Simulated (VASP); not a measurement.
# AlIn2N3 (Cmc2_1) in VASP: notebook

Runs on AlIn2N3. Level: PBE. Tasks: single point, relaxation of cell and atoms.

All numbers are computed with VASP 6.6.1; they aren't measurements. Logs are shortened: lines on timing, memory, paths and dates and some standing lists are left out, and cuts for length are marked.

## 1. The cell of the first run

Symmetry: Cmc2_1, No. 36, orthorhombic system. The conventional cell has a = 10.599 Å, b = 6.100 Å, c = 5.401 Å, α = 90.00°, β = 90.00°, γ = 90.00°. Within 2.5 Å of Al (site symmetry m) lie 4 N at 1.89 to 1.96 Å. Within 2.9 Å of In (site symmetry 1) lie 4 N at 2.15 to 2.24 Å. Within 2.6 Å of N (site symmetry 1) lie 1 Al at 1.96 Å and 3 In at 2.15 to 2.24 Å. Within 2.5 Å of N (site symmetry m) lie 2 Al at 1.89 to 1.95 Å and 2 In at 2.24 Å.

## 2. Single point, PBE (biaxial strain in the a-b plane: +3.0 %)

INCAR reads:

```
SYSTEM = AlIn2N3
  PREC = Accurate
  ENCUT = 600
  EDIFF = 1E-6
  ISMEAR = 0
  SIGMA = 0.02
  LREAL = .FALSE.
  LASPH = .TRUE.
  NELM = 120
  ALGO = Normal
  ISIF = 2
  LWAVE = .FALSE.
  LCHARG = .FALSE.
  GGA = PE
  NBANDS = 56
  GGA_COMPAT = .FALSE.
```

KPOINTS reads:

```
Automatic mesh
0
G
  6 6 6
  0 0 0
```

POSCAR reads:

```
AlIn2N3
1.0
    5.2996912173     -3.0502257979      0.0000000000
    5.2996912173      3.0502257979      0.0000000000
    0.0000000000      0.0000000000      5.4012092369
Al In N
2 4 6
Direct
    0.3411420360      0.6588579640      0.9892213412
    0.6588579640      0.3411420360      0.4892213412
    0.9883762920      0.3354135970      0.9872496679
    0.6645864030      0.0116237080      0.9872496679
    0.0116237080      0.6645864030      0.4872496679
    0.3354135970      0.9883762920      0.4872496679
    0.9692138031      0.3329317552      0.3853874210
    0.6670682448      0.0307861969      0.3853874210
    0.0307861969      0.6670682448      0.8853874210
    0.3329317552      0.9692138031      0.8853874210
    0.3682931194      0.6317068806      0.3375044811
    0.6317068806      0.3682931194      0.8375044811
```

Potentials or basis: VASP PAW PBE potentials, release 64 (Al, In_d, N).

On the command line:

```
$ cat potpaw_PBE.64/Al/POTCAR potpaw_PBE.64/In_d/POTCAR potpaw_PBE.64/N/POTCAR > POTCAR
$ mpirun -np 1 vasp_std > vasp.out
```

OUTCAR:

```text
SYSTEM = AlIn2N3
   PREC = Accurate
   ENCUT = 600
   EDIFF = 1E-6
   ISMEAR = 0
   LREAL = .FALSE.
   LASPH = .TRUE.
   NELM = 120
   ISIF = 2
   GGA = PE

 ion  position               nearest neighbor table
   1  0.341  0.659  0.989-  11 1.89  12 1.95   9 1.96  10 1.96   2 3.32   2 3.32   6 3.35   5 3.35
                             5 3.37   6 3.37   3 3.42   4 3.42   3 3.58   4 3.58   4 3.58   3 3.58
   2  0.659  0.341  0.489-  12 1.89  11 1.95   7 1.96   8 1.96   1 3.32   1 3.32   4 3.35   3 3.35
                             3 3.37   4 3.37   6 3.42   5 3.42   5 3.58   6 3.58   6 3.58   5 3.58
   3  0.988  0.335  0.987-   7 2.15  12 2.24   9 2.24  10 2.24   2 3.35   2 3.37   5 3.41   5 3.41
                             1 3.42   6 3.43   6 3.43   4 3.43   4 3.58   4 3.58   1 3.58   1 3.58
   4  0.665  0.012  0.987-   8 2.15  12 2.24  10 2.24   9 2.24   2 3.35   2 3.37   6 3.41   6 3.41
                             1 3.42   5 3.43   5 3.43   3 3.43   3 3.58   3 3.58   1 3.58   1 3.58
   5  0.012  0.665  0.487-   9 2.15  11 2.24   7 2.24   8 2.24   1 3.35   1 3.37   3 3.41   3 3.41
                             2 3.42   4 3.43   4 3.43   6 3.43   6 3.58   6 3.58   2 3.58   2 3.58
   6  0.335  0.988  0.487-  10 2.15  11 2.24   8 2.24   7 2.24   1 3.35   1 3.37   4 3.41   4 3.41
                             2 3.42   3 3.43   3 3.43   5 3.43   5 3.58   5 3.58   2 3.58   2 3.58
   7  0.969  0.333  0.385-   2 1.96   3 2.15   5 2.24   6 2.24
   8  0.667  0.031  0.385-   2 1.96   4 2.15   6 2.24   5 2.24
   9  0.031  0.667  0.885-   1 1.96   5 2.15   3 2.24   4 2.24
  10  0.333  0.969  0.885-   1 1.96   6 2.15   4 2.24   3 2.24
  11  0.368  0.632  0.338-   1 1.89   2 1.95   5 2.24   6 2.24
  12  0.632  0.368  0.838-   2 1.89   1 1.95   3 2.24   4 2.24

  LATTYP: Found a base centered orthorhombic cell.
 ALAT       =     6.1004515958
 B/A-ratio  =     1.7374750489
 C/A-ratio  =     0.8853785908

  Lattice vectors:

 A1 = (  -5.2996912173,  -3.0502257979,   0.0000000000)
 A2 = (   5.2996912173,  -3.0502257979,   0.0000000000)
 A3 = (   0.0000000000,   0.0000000000,   5.4012092369)

Analysis of symmetry for initial positions (statically):
=====================================================================
 Subroutine PRICEL returns:
 Original cell was already a primitive cell.

 Routine SETGRP: Setting up the symmetry group for a
 base centered orthorhombic supercell.

 Subroutine GETGRP returns: Found  4 space group operations
 (whereof  2 operations were pure point group operations)
 out of a pool of  8 trial point group operations.

The static configuration has the point symmetry C_1h.
 The point group associated with its full space group is C_2v.

Analysis of symmetry for dynamics (positions and initial velocities):
=====================================================================
 Subroutine PRICEL returns:
 Original cell was already a primitive cell.

 Routine SETGRP: Setting up the symmetry group for a
 base centered orthorhombic supercell.

 Subroutine GETGRP returns: Found  4 space group operations
 (whereof  2 operations were pure point group operations)
 out of a pool of  8 trial point group operations.

The dynamic configuration has the point symmetry C_1h.
 The point group associated with its full space group is C_2v.

 Subroutine INISYM returns: Found  4 space group operations
 (whereof  2 operations are pure point group operations),
 and found     1 'primitive' translations

----------------------------------------------------------------------------------------

                                     Primitive cell

  volume of cell :     174.6238

  direct lattice vectors                    reciprocal lattice vectors
     5.299691217 -3.050225798  0.000000000     0.094345119 -0.163922291  0.000000000
     5.299691217  3.050225798  0.000000000     0.094345119  0.163922291  0.000000000
     0.000000000  0.000000000  5.401209237     0.000000000  0.000000000  0.185143725

  length of vectors
     6.114785721  6.114785721  5.401209237     0.189133601  0.189133601  0.185143725

  position of ions in fractional coordinates (direct lattice)
     0.341142036  0.658857964  0.989221341
     0.658857964  0.341142036  0.489221341
     0.988376292  0.335413597  0.987249668
     0.664586403  0.011623708  0.987249668
     0.011623708  0.664586403  0.487249668
     0.335413597  0.988376292  0.487249668
     0.969213803  0.332931755  0.385387421
     0.667068245  0.030786197  0.385387421
     0.030786197  0.667068245  0.885387421
     0.332931755  0.969213803  0.885387421
     0.368293119  0.631706881  0.337504481
     0.631706881  0.368293119  0.837504481

  ion indices of the primitive-cell ions
   primitive index   ion index
                 1           1
                 2           2
                 3           3
                 4           4
                 5           5
                 6           6
                 7           7
                 8           8
                 9           9
                10          10
                11          11
                12          12

----------------------------------------------------------------------------------------

 KPOINTS: Automatic mesh

Automatic generation of k-mesh.
 Grid dimensions read from file:
 generate k-points for:    6    6    6

 Generating k-lattice:

  Cartesian coordinates                     Fractional coordinates (reciprocal lattice)
     0.015724187 -0.027320382  0.000000000     0.166666667  0.000000000  0.000000000
     0.015724187  0.027320382  0.000000000     0.000000000  0.166666667  0.000000000
     0.000000000  0.000000000  0.030857288     0.000000000  0.000000000  0.166666667

  Length of vectors
     0.031522267  0.031522267  0.030857288

  Shift w.r.t. Gamma in fractional coordinates (k-lattice)
     0.000000000  0.000000000  0.000000000

 Subroutine IBZKPT returns following result:
 ===========================================

 Found     52 irreducible k-points:

 Following reciprocal coordinates:
            Coordinates               Weight
  0.000000  0.000000  0.000000      1.000000
  0.166667 -0.000000  0.000000      4.000000
  0.333333  0.000000  0.000000      4.000000
  0.500000 -0.000000  0.000000      2.000000
  0.166667  0.166667  0.000000      2.000000
  0.333333  0.166667  0.000000      4.000000
[... 16 lines left out ...]
  0.333333  0.333333  0.166667      4.000000
  0.500000  0.333333  0.166667      8.000000
 [... further k-points ...]
   k-points           NKPTS =     52   k-points in BZ     NKDIM =     52   number of bands    NBANDS=     56
   number of dos      NEDOS =    301   number of ions     NIONS =     12
   total plane-waves  NPLWV = 120000
   dimension x,y,z NGX =    50 NGY =   50 NGZ =   48
   dimension x,y,z NGXF=   100 NGYF=  100 NGZF=   96
   ions per type =               2   4   6
   NGX,Y,Z   is equivalent  to a cutoff of  13.59, 13.59, 14.77 a.u.
   NGXF,Y,Z  is equivalent  to a cutoff of  27.19, 27.19, 29.55 a.u.
 SYSTEM =  AlIn2N3
   PREC   = accura    normal or accurate (medium, high low for compatibility)
   ISTART =      0    job   : 0-new  1-cont  2-samecut
   ICHARG =      2    charge: 1-file 2-atom 10-const
   ISPIN  =      1    spin polarized calculation?
   LNONCOLLINEAR =      F non collinear calculations
   LSORBIT =      F    spin-orbit coupling
   LASPH  =      T    aspherical Exc in radial PAW
   ENCUT  =  600.0 eV  44.10 Ry    6.64 a.u.  12.21 12.21 10.79*2*pi/ulx,y,z
   NELM   =    120;   NELMIN=  2; NELMDL= -5     # of ELM steps
   EDIFF  = 0.1E-05   stopping-criterion for ELM
   LREAL  =      F    real-space projection
   EDIFFG = 0.1E-04   stopping-criterion for IOM
   NSW    =      0    number of steps for IOM
   IBRION =     -1    ionic relax: 0-MD 1-quasi-New 2-CG
   NFREE  =      0    steps in history (QN), initial steepest desc. (CG)
   ISIF   =      2    stress and relaxation
   ISYM   =      2    0-nonsym 1-usesym 2-fastsym
   POTIM  = 0.5000    time-step for ionic-motion
   TEBEG  =    0.0;   TEEND  =   0.0 temperature during run
   PSTRESS=    0.0 pullay stress
   NELECT =      88.0000    total number of electrons
   NUPDOWN=      -1.0000    fix difference up-down
   EMIN   =  10.00;   EMAX   =-10.00  energy-range for DOS
   EFERMI =   0.00;   METHOD = LEGACY
   ISMEAR =     0;   SIGMA  =   0.02  broadening in eV -4-tet -1-fermi 0-gaus
   EFERMI_NEDOS =   21; number of points for ismear=-14 and -15
   IALGO  =     38    algorithm
   IMIX   =      4    mixing-type and parameters
     AMIX     =   0.40;   BMIX     =  1.00
     AMIX_MAG =   1.60;   BMIX_MAG =  1.00
  volume/ion in A,a.u.               =      14.55        98.20
  Fermi-wavevector in a.u.,A,eV,Ry     =   1.302770  2.461879 23.091952  1.697211
  Thomas-Fermi vector in A             =   2.433816
   LORBIT       =      0    0 simple, 1 ext, 2 COOP (PROOUT), +10 PAW based schemes
   GGA     = PE    functional components
   LHFCALC =     F    Hartree Fock is set to
   AEXX    =    0.0000 exact exchange contribution
   IVDW    =     0    specifies the selected vdW correction
   LEPSILON=     F    determine dielectric tensor
   LRPA    =     F    only Hartree local field effects (RPA)
 non-spin polarized calculation
 Gauss-broadening in eV      SIGMA  =   0.02
  energy-cutoff  :      600.00
  volume of cell :      174.62
 maximum number of plane-waves:      5858
 NGX is ok and might be reduce to    50

 number of electron      87.9999998 magnetization

 Free energy of the ion-electron system (eV)
  ---------------------------------------------------
  ext. energy  EPLUGINS =         0.00000000
  ---------------------------------------------------
  free energy    TOTEN  =       -72.10231431 eV

  energy without entropy =      -72.10231431  energy(sigma->0) =      -72.10231431

 E-fermi :   5.8156     XC(G=0): -10.5393

 val. band max:        5.6929902184   @ k =   0.0000   0.0000   0.0000
 cond. band min:       6.4107265654   @ k =   0.0000   0.0000   0.0000
 fundamental gap:      0.7177363469
 Fermi energy:         5.8156194718

 k-point     1 :       0.0000    0.0000    0.0000
  band No.  band energies     occupation
      1      -8.6391      2.00000
      2      -8.5413      2.00000
      3      -8.4626      2.00000
      4      -8.4573      2.00000
      5      -8.2636      2.00000
      6      -8.0359      2.00000
[... 48 lines left out ...]
     55      13.9990      0.00000
     56      14.5169      0.00000

 k-point     2 :       0.1667   -0.0000    0.0000
  band No.  band energies     occupation
      1      -8.6587      2.00000
      2      -8.5317      2.00000
      3      -8.4615      2.00000
      4      -8.4063      2.00000
      5      -8.2725      2.00000
      6      -8.0211      2.00000
[... 48 lines left out ...]
     55      13.8981      0.00000
     56      14.2085      0.00000

 k-point     3 :       0.3333    0.0000    0.0000
  band No.  band energies     occupation
      1      -8.6835      2.00000
      2      -8.5326      2.00000
      3      -8.4318      2.00000
      4      -8.3379      2.00000
      5      -8.2808      2.00000
      6      -7.9892      2.00000
[... 1172 lines left out ...]
 k-point    23 :       0.3333    0.3333    0.1667
  band No.  band energies     occupation
      1      -8.6223      2.00000
      2      -8.5783      2.00000
      3      -8.4707      2.00000
      4      -8.2637      2.00000
      5      -8.1760      2.00000
      6      -8.0569      2.00000
[... 48 lines left out ...]
     55      13.6473      0.00000
     56      13.9077      0.00000

 k-point    24 :       0.5000    0.3333    0.1667
  band No.  band energies     occupation
      1      -8.6542      2.00000
      2      -8.5465      2.00000
      3      -8.4726      2.00000
      4      -8.2353      2.00000
      5      -8.1762      2.00000
      6      -8.0437      2.00000
[... 48 lines left out ...]
     55      13.6326      0.00000
     56      13.9884      0.00000

 [... further k-points ...]
[... 5 lines left out ...]
  --------------------------------------------------------------------------------------
  -------------------------------------------------------------------------------------
  Total       -9.9161296     -9.6832193      3.0782243      0.0000000      0.0000000      0.0000000
  in kB      -90.9806897    -88.8437324     28.2427701      0.0000000      0.0000000      0.0000000
  external PRESSURE =     -50.5272173 kB  Pullay stress =       0.0000000 kB

 VOLUME and BASIS-vectors are now :
 -----------------------------------------------------------------------------
  energy-cutoff  :      600.00
  volume of cell :      174.62
      direct lattice vectors                 reciprocal lattice vectors
     5.299691217 -3.050225798  0.000000000     0.094345119 -0.163922291  0.000000000
     5.299691217  3.050225798  0.000000000     0.094345119  0.163922291  0.000000000
     0.000000000  0.000000000  5.401209237     0.000000000  0.000000000  0.185143725

 POSITION                                       TOTAL-FORCE (eV/Angst)
 -----------------------------------------------------------------------------------
      5.29969      0.96911      5.34299         0.000000      0.007761     -0.413284
      5.29969     -0.96911      2.64239         0.000000     -0.007761     -0.413284
      7.01568     -1.99168      5.33234        -0.001355     -0.002532     -0.457588
      3.58370     -1.99168      5.33234         0.001355     -0.002532     -0.457588
      3.58370      1.99168      2.63174         0.001355      0.002532     -0.457588
      7.01568      1.99168      2.63174        -0.001355      0.002532     -0.457588
      6.90097     -1.94080      2.08156        -0.085428      0.047810      0.422907
      3.69841     -1.94080      2.08156         0.085428      0.047810      0.422907
      3.69841      1.94080      4.78216         0.085428     -0.047810      0.422907
      6.90097      1.94080      4.78216        -0.085428     -0.047810      0.422907
      5.29969      0.80347      1.82293         0.000000     -0.071414      0.482645
      5.29969     -0.80347      4.52354         0.000000      0.071414      0.482645
 -----------------------------------------------------------------------------------
    total drift:                                0.000001     -0.000000      0.000681

  FREE ENERGIE OF THE ION-ELECTRON SYSTEM (eV)
  ---------------------------------------------------
  free  energy   TOTEN  =       -72.1023143070 eV

  energy  without entropy=      -72.1023143070  energy(sigma->0) =      -72.10231431
```

Run time: 14 min. Hardware: 1 thread of Intel Xeon 8259CL, shared host; peak memory 0.65 GiB.

What came out:

```yaml
Free_energy: -72.1023 eV
Pressure: -5.1 GPa
Largest_force: 0.488 eV/Å
Band_gap_on_the_k_mesh: 0.72 eV
```

Forces on the atoms (eV/Å):
```
Al   0.000  0.008 -0.413
Al   0.000 -0.008 -0.413
In  -0.001 -0.003 -0.458
In   0.001 -0.003 -0.458
In   0.001  0.003 -0.458
In  -0.001  0.003 -0.458
N   -0.085  0.048  0.423
N    0.085  0.048  0.423
N    0.085 -0.048  0.423
N   -0.085 -0.048  0.423
N    0.000 -0.071  0.483
N    0.000  0.071  0.483
```

Stress tensor (GPa, compression positive):
```
-9.10  0.00  0.00
 0.00 -8.88  0.00
 0.00  0.00  2.82
```

Caveat: the cell differs from its parent crystal (biaxial strain in the a-b plane: +3.0 %); the stress differs along the axes, from -9 to 3 GPa; semilocal functionals underestimate gaps, and a narrow one can read as zero; spin-orbit coupling is left out, which moves the levels of the heavy elements.

## 3. Single point, PBE (15.36 Å³/atom)

This run uses another cell than the first one, of 15.36 Å³/atom.

INCAR reads:

```
SYSTEM = AlIn2N3
PREC = Accurate
ENCUT = 520
EDIFF = 1E-6
ISMEAR = 0
SIGMA = 0.02
LREAL = .False.
LASPH = .True.
NELM = 60
ALGO = Normal
ISIF = 2
LWAVE = .False.
LCHARG = .True.
GGA = PE
LELF = .True.
LVHAR = .True.
NBANDS = 56
```

KPOINTS reads:

```
regular mesh
0
Gamma
  6 6 6
  0 0 0
```

POSCAR reads:

```
AlIn2N3
1.0
    5.3048420209     -3.0553495438      0.0000000000
    5.3048420209      3.0553495438      0.0000000000
    0.0000000000      0.0000000000      5.6878344620
Al In N
2 4 6
Direct
    0.3418128370      0.6581871630      0.9888371560
    0.6581871630      0.3418128370      0.4888371560
    0.9897131470      0.3345239904      0.9882265951
    0.6654760096      0.0102868530      0.9882265951
    0.0102868530      0.6654760096      0.4882265951
    0.3345239904      0.9897131470      0.4882265951
    0.9680883391      0.3336477975      0.3844671406
    0.6663522025      0.0319116609      0.3844671406
    0.0319116609      0.6663522025      0.8844671406
    0.3336477975      0.9680883391      0.8844671406
    0.3676106900      0.6323893100      0.3377753725
    0.6323893100      0.3676106900      0.8377753725
```

Potentials or basis: VASP PAW PBE potentials, release 64 (Al, In_d, N).

On the command line:

```
$ cat potpaw_PBE.64/Al/POTCAR potpaw_PBE.64/In_d/POTCAR potpaw_PBE.64/N/POTCAR > POTCAR
$ mpirun -np 1 vasp_std > vasp.out
```

Run time: 19 min. Hardware: 1 thread of Intel Xeon (Emerald Rapids), shared host; peak memory 0.58 GiB.

Results (log left out):

```yaml
Free_energy: -71.7958 eV
Pressure: -11.0 GPa
Largest_force: 0.030 eV/Å
Band_gap_on_the_k_mesh: 0.48 eV
```

Forces on the atoms (eV/Å):
```
Al   0.000  0.001 -0.003
Al   0.000 -0.001 -0.003
In   0.001 -0.001 -0.003
In  -0.001 -0.001 -0.003
In  -0.001  0.001 -0.003
In   0.001  0.001 -0.003
N   -0.023  0.014  0.012
N    0.023  0.014  0.012
N    0.023 -0.014  0.012
N   -0.023 -0.014  0.012
N    0.000 -0.022 -0.015
N    0.000  0.022 -0.015
```

Levels at points of the mesh, in eV from the valence-band top:
| k point | band 40 | band 41 | band 42 | band 43 | band 44 | band 45 | band 46 | band 47 | band 48 | band 49 |
| --- | --- | --- | --- | --- | --- | --- | --- | --- | --- | --- |
| (0.00, 0.00, 0.00) | -0.55 | -0.53 | -0.04 | -0.01 | 0.00 | 0.48 | 2.94 | 4.77 | 5.20 | 5.24 |
| (0.50, 0.00, 0.00) | -0.75 | -0.64 | -0.57 | -0.53 | -0.36 | 3.09 | 3.15 | 4.14 | 4.36 | 5.28 |
| (0.50, 0.50, 0.00) | -0.86 | -0.68 | -0.63 | -0.42 | -0.32 | 3.09 | 3.17 | 3.71 | 4.70 | 5.03 |
| (0.00, 0.00, 0.50) | -0.59 | -0.29 | -0.29 | -0.21 | -0.21 | 2.71 | 2.71 | 5.18 | 5.18 | 5.51 |
| (0.50, 0.00, 0.50) | -1.05 | -0.87 | -0.87 | -0.77 | -0.77 | 3.52 | 3.52 | 4.03 | 4.03 | 4.71 |
| (0.50, 0.50, 0.50) | -1.06 | -0.90 | -0.90 | -0.64 | -0.64 | 3.65 | 3.65 | 3.97 | 3.97 | 4.62 |

Caveat: the cell stands under tension; semilocal functionals underestimate gaps, and a narrow one can read as zero; spin-orbit coupling is left out, which moves the levels of the heavy elements.

[end of part 1 of 2]
